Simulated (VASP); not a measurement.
# InH (F-43m) in VASP: single point with PBE

Aim: the single point of InH with PBE.

All numbers are computed with VASP 6.6.1; they aren't measurements. Logs are shortened: lines on timing, memory, paths and dates and some standing lists are left out, and cuts for length are marked.

**1. The cell of the first run**

It takes space group F-43m (No. 216, cubic). The conventional cell has a = 5.219 Å, b = 5.219 Å, c = 5.219 Å, α = 90.00°, β = 90.00°, γ = 90.00°. In (site symmetry -43m) has 4 H at 2.26 Å within 3.0 Å. H (site symmetry -43m) has 4 In at 2.26 Å within 3.0 Å.

**2. Single point, PBE**

INCAR

```
  PREC = Accurate
  ENCUT = 500
  EDIFF = 1E-6
  ISMEAR = -4
  SIGMA = 0.1
  LREAL = F
  LASPH = T
  NELM = 120
  ALGO = Normal
  ISIF = 2
  LWAVE = F
  LCHARG = T
  GGA = PE
  LELF = T
  LVHAR = T
  NBANDS = 14
  GGA_COMPAT = F
```

KPOINTS

```
regular mesh
0
Gamma
  18 18 18
```

POSCAR

```
InH
1.0
    0.0000000000      2.6092766905      2.6092766905
    2.6092766905      0.0000000000      2.6092766905
    2.6092766905      2.6092766905      0.0000000000
In H
1 1
Direct
    0.0000000000      0.0000000000      0.0000000000
    0.2500000000      0.2500000000      0.2500000000
```

Potentials or basis: VASP PAW PBE potentials, release 64 (In_d, H).

The run is started by

```
cat potpaw_PBE.64/In_d/POTCAR potpaw_PBE.64/H/POTCAR > POTCAR
mpirun -np 1 vasp_std > vasp.out
```

OUTCAR:

```text
PREC = Accurate
   ENCUT = 500
   EDIFF = 1E-6
   ISMEAR = -4
   LREAL = F
   LASPH = T
   NELM = 120
   ISIF = 2
   GGA = PE

 ion  position               nearest neighbor table
   1  0.000  0.000  0.000-   2 2.26   2 2.26   2 2.26   2 2.26
   2  0.250  0.250  0.250-   1 2.26   1 2.26   1 2.26   1 2.26

  LATTYP: Found a face centered cubic cell.
 ALAT       =     5.2185533810

  Lattice vectors:

 A1 = (   0.0000000000,   2.6092766905,   2.6092766905)
 A2 = (   2.6092766905,   0.0000000000,   2.6092766905)
 A3 = (   2.6092766905,   2.6092766905,   0.0000000000)

Analysis of symmetry for initial positions (statically):
=====================================================================
 Subroutine PRICEL returns:
 Original cell was already a primitive cell.

 Routine SETGRP: Setting up the symmetry group for a
 face centered cubic supercell.

 Subroutine GETGRP returns: Found 24 space group operations
 (whereof 24 operations were pure point group operations)
 out of a pool of 48 trial point group operations.

The static configuration has the point symmetry T_d .

Analysis of symmetry for dynamics (positions and initial velocities):
=====================================================================
 Subroutine PRICEL returns:
 Original cell was already a primitive cell.

 Routine SETGRP: Setting up the symmetry group for a
 face centered cubic supercell.

 Subroutine GETGRP returns: Found 24 space group operations
 (whereof 24 operations were pure point group operations)
 out of a pool of 48 trial point group operations.

The dynamic configuration has the point symmetry T_d .

 Subroutine INISYM returns: Found 24 space group operations
 (whereof 24 operations are pure point group operations),
 and found     1 'primitive' translations

----------------------------------------------------------------------------------------

                                     Primitive cell

  volume of cell :      35.5296

  direct lattice vectors                    reciprocal lattice vectors
     0.000000000  2.609276691  2.609276691    -0.191623986  0.191623986  0.191623986
     2.609276691  0.000000000  2.609276691     0.191623986 -0.191623986  0.191623986
     2.609276691  2.609276691  0.000000000     0.191623986  0.191623986 -0.191623986

  length of vectors
     3.690074484  3.690074484  3.690074484     0.331902480  0.331902480  0.331902480

  position of ions in fractional coordinates (direct lattice)
     0.000000000  0.000000000  0.000000000
     0.250000000  0.250000000  0.250000000

  ion indices of the primitive-cell ions
   primitive index   ion index
                 1           1
                 2           2

----------------------------------------------------------------------------------------

 KPOINTS: regular mesh

Automatic generation of k-mesh.
 Grid dimensions read from file:
 generate k-points for:   18   18   18

 Generating k-lattice:

  Cartesian coordinates                     Fractional coordinates (reciprocal lattice)
    -0.010645777  0.010645777  0.010645777     0.055555556  0.000000000  0.000000000
     0.010645777 -0.010645777  0.010645777     0.000000000  0.055555556  0.000000000
     0.010645777  0.010645777 -0.010645777     0.000000000  0.000000000  0.055555556

  Length of vectors
     0.018439027  0.018439027  0.018439027

  Shift w.r.t. Gamma in fractional coordinates (k-lattice)
     0.000000000  0.000000000  0.000000000

 TETIRR: Found    806 inequivalent tetrahedra from    34992

 Subroutine IBZKPT returns following result:
 ===========================================

 Found    195 irreducible k-points:

 Following reciprocal coordinates:
            Coordinates               Weight
  0.000000  0.000000  0.000000      1.000000
  0.055556  0.000000  0.000000      8.000000
  0.111111  0.000000  0.000000      8.000000
  0.166667  0.000000  0.000000      8.000000
  0.222222  0.000000  0.000000      8.000000
  0.277778  0.000000  0.000000      8.000000
[... 16 lines left out ...]
 -0.277778  0.055556  0.000000     24.000000
 -0.222222  0.055556  0.000000     24.000000
 [... further k-points ...]
   k-points           NKPTS =    195   k-points in BZ     NKDIM =    195   number of bands    NBANDS=     14
   number of dos      NEDOS =    301   number of ions     NIONS =      2
   total plane-waves  NPLWV =  21952
   dimension x,y,z NGX =    28 NGY =   28 NGZ =   28
   dimension x,y,z NGXF=    56 NGYF=   56 NGZF=   56
   ions per type =               1   1
   NGX,Y,Z   is equivalent  to a cutoff of  12.61, 12.61, 12.61 a.u.
   NGXF,Y,Z  is equivalent  to a cutoff of  25.23, 25.23, 25.23 a.u.
 SYSTEM =  unknown system
   PREC   = accura    normal or accurate (medium, high low for compatibility)
   ISTART =      0    job   : 0-new  1-cont  2-samecut
   ICHARG =      2    charge: 1-file 2-atom 10-const
   ISPIN  =      1    spin polarized calculation?
   LNONCOLLINEAR =      F non collinear calculations
   LSORBIT =      F    spin-orbit coupling
   LASPH  =      T    aspherical Exc in radial PAW
   ENCUT  =  500.0 eV  36.75 Ry    6.06 a.u.   6.73  6.73  6.73*2*pi/ulx,y,z
   NELM   =    120;   NELMIN=  2; NELMDL= -5     # of ELM steps
   EDIFF  = 0.1E-05   stopping-criterion for ELM
   LREAL  =      F    real-space projection
   EDIFFG = 0.1E-04   stopping-criterion for IOM
   NSW    =      0    number of steps for IOM
   IBRION =     -1    ionic relax: 0-MD 1-quasi-New 2-CG
   NFREE  =      0    steps in history (QN), initial steepest desc. (CG)
   ISIF   =      2    stress and relaxation
   ISYM   =      2    0-nonsym 1-usesym 2-fastsym
   POTIM  = 0.5000    time-step for ionic-motion
   TEBEG  =    0.0;   TEEND  =   0.0 temperature during run
   PSTRESS=    0.0 pullay stress
   NELECT =      14.0000    total number of electrons
   NUPDOWN=      -1.0000    fix difference up-down
   EMIN   =  10.00;   EMAX   =-10.00  energy-range for DOS
   EFERMI =   0.00;   METHOD = LEGACY
   ISMEAR =    -4;   SIGMA  =   0.10  broadening in eV -4-tet -1-fermi 0-gaus
   EFERMI_NEDOS =   21; number of points for ismear=-14 and -15
   IALGO  =     38    algorithm
   IMIX   =      4    mixing-type and parameters
     AMIX     =   0.40;   BMIX     =  1.00
     AMIX_MAG =   1.60;   BMIX_MAG =  1.00
  volume/ion in A,a.u.               =      17.76       119.88
  Fermi-wavevector in a.u.,A,eV,Ry     =   1.200201  2.268051 19.598959  1.440483
  Thomas-Fermi vector in A             =   2.336043
   LORBIT       =      0    0 simple, 1 ext, 2 COOP (PROOUT), +10 PAW based schemes
   GGA     = PE    functional components
   LHFCALC =     F    Hartree Fock is set to
   AEXX    =    0.0000 exact exchange contribution
   IVDW    =     0    specifies the selected vdW correction
   LEPSILON=     F    determine dielectric tensor
   LRPA    =     F    only Hartree local field effects (RPA)
 non-spin polarized calculation
 Fermi weights with tetrahedron method witout Bloechl corrections
  energy-cutoff  :      500.00
  volume of cell :       35.53
 maximum number of plane-waves:       934
   NGX = 13   NGY = 13   NGZ = 13

 number of electron      14.0000003 magnetization

 Free energy of the ion-electron system (eV)
  ---------------------------------------------------
  ext. energy  EPLUGINS =         0.00000000
  ---------------------------------------------------
  free energy    TOTEN  =        -5.00279509 eV

  energy without entropy =       -5.00279509  energy(sigma->0) =       -5.00279509

 E-fermi :   5.2589     XC(G=0):  -9.3088

 val. band max:        5.2283621699   @ k =  -0.3889   0.3889   0.1667
 cond. band min:       5.2557830640   @ k =  -0.2778   0.2778   0.0000
 fundamental gap:      0.0274208941
 Fermi energy:         5.2589033745

 k-point     1 :       0.0000    0.0000    0.0000
  band No.  band energies     occupation
      1      -9.3819      2.00000
      2      -9.3819      2.00000
      3      -9.3819      2.00000
      4      -9.2952      2.00000
      5      -9.2952      2.00000
      6      -4.2891      2.00000
      7       7.8775      0.00000
      8      12.7704      0.00000
      9      12.7704      0.00000
     10      12.7704      0.00000
     11      15.6137      0.00000
     12      15.6137      0.00000
     13      15.6137      0.00000
     14      17.5632      0.00000

 k-point     2 :       0.0556    0.0000    0.0000
  band No.  band energies     occupation
      1      -9.3833      2.00000
      2      -9.3793      2.00000
      3      -9.3793      2.00000
      4      -9.2955      2.00000
      5      -9.2955      2.00000
      6      -4.2383      2.00000
      7       7.7927      0.00000
      8      12.1537      0.00000
      9      12.6577      0.00000
     10      12.6577      0.00000
     11      15.7787      0.00000
     12      15.7787      0.00000
     13      16.1176      0.00000
     14      17.8594      0.00000

 k-point     3 :       0.1111    0.0000    0.0000
  band No.  band energies     occupation
      1      -9.3874      2.00000
      2      -9.3726      2.00000
      3      -9.3726      2.00000
      4      -9.2954      2.00000
      5      -9.2954      2.00000
      6      -4.0855      2.00000
      7       7.4977      0.00000
      8      11.0973      0.00000
      9      12.3861      0.00000
     10      12.3861      0.00000
     11      16.1749      0.00000
     12      16.1749      0.00000
     13      16.7827      0.00000
     14      17.9556      0.00000
[... 324 lines left out ...]
 k-point    23 :      -0.2778    0.0556    0.0000
  band No.  band energies     occupation
      1      -9.4169      2.00000
      2      -9.3595      2.00000
      3      -9.3572      2.00000
      4      -9.2757      2.00000
      5      -9.2586      2.00000
      6      -2.8095      2.00000
      7       4.5230      1.97045
      8       9.0022      0.00000
      9      11.1238      0.00000
     10      11.7357      0.00000
     11      15.2389      0.00000
     12      15.5853      0.00000
     13      17.1293      0.00000
     14      18.7163      0.00000

 k-point    24 :      -0.2222    0.0556    0.0000
  band No.  band energies     occupation
      1      -9.4074      2.00000
      2      -9.3576      2.00000
      3      -9.3565      2.00000
      4      -9.2907      2.00000
      5      -9.2725      2.00000
      6      -3.2907      2.00000
      7       5.6256      0.34981
      8       9.2702      0.00000
      9      11.2853      0.00000
     10      12.0859      0.00000
     11      15.7349      0.00000
     12      15.8881      0.00000
     13      17.5120      0.00000
     14      18.0333      0.00000

 [... further k-points ...]

------------------------ aborting loop because EDIFF is reached ----------------------------------------

  FORCE on cell =-STRESS in cart. coord.  units (eV):
  Direction    XX          YY          ZZ          XY          YZ          ZX
  --------------------------------------------------------------------------------------
  -------------------------------------------------------------------------------------
  Total        0.0081927      0.0081927      0.0081927      0.0000000      0.0000000      0.0000000
  in kB        0.3694448      0.3694448      0.3694448      0.0000000      0.0000000      0.0000000
  external PRESSURE =       0.3694448 kB  Pullay stress =       0.0000000 kB

 VOLUME and BASIS-vectors are now :
 -----------------------------------------------------------------------------
  energy-cutoff  :      500.00
  volume of cell :       35.53
      direct lattice vectors                 reciprocal lattice vectors
     0.000000000  2.609276691  2.609276691    -0.191623986  0.191623986  0.191623986
     2.609276691  0.000000000  2.609276691     0.191623986 -0.191623986  0.191623986
     2.609276691  2.609276691  0.000000000     0.191623986  0.191623986 -0.191623986

 POSITION                                       TOTAL-FORCE (eV/Angst)
 -----------------------------------------------------------------------------------
      0.00000      0.00000      0.00000        -0.000000      0.000000      0.000000
      1.30464      1.30464      1.30464         0.000000     -0.000000     -0.000000
 -----------------------------------------------------------------------------------
    total drift:                               -0.000000     -0.000000     -0.000000

  FREE ENERGIE OF THE ION-ELECTRON SYSTEM (eV)
  ---------------------------------------------------
  free  energy   TOTEN  =        -5.0027950895 eV

  energy  without entropy=       -5.0027950895  energy(sigma->0) =       -5.00279509
```

Wall time 84 s (1 thread of Intel Xeon (Emerald Rapids), shared host); peak memory 0.22 GiB.

What came out:

- Free energy: -5.0028 eV
- Pressure: 0.0 GPa
- Band gap on the k mesh: zero (bands 7 and 8 overlap by 3.24 eV)

Levels at points of the mesh, in eV from the Fermi level:
```csv
k point,band 4,band 5,band 6,band 7,band 8,band 9,band 10,band 11
"(0.00, 0.00, 0.00)",-14.55,-14.55,-9.55,2.62,7.51,7.51,7.51,10.35
"(0.50, 0.00, 0.00)",-14.49,-14.49,-6.32,-3.75,3.90,5.68,5.68,9.69
"(0.50, 0.50, 0.00)",-14.47,-14.47,-5.02,-3.23,2.58,2.58,2.71,5.61
```

Caveat: spin-orbit coupling is left out, which moves the levels of the heavy elements; tetrahedron occupations give inexact forces and stress in metals.

The gap in the log of VASP goes by the Fermi energy; the results here count the filled bands.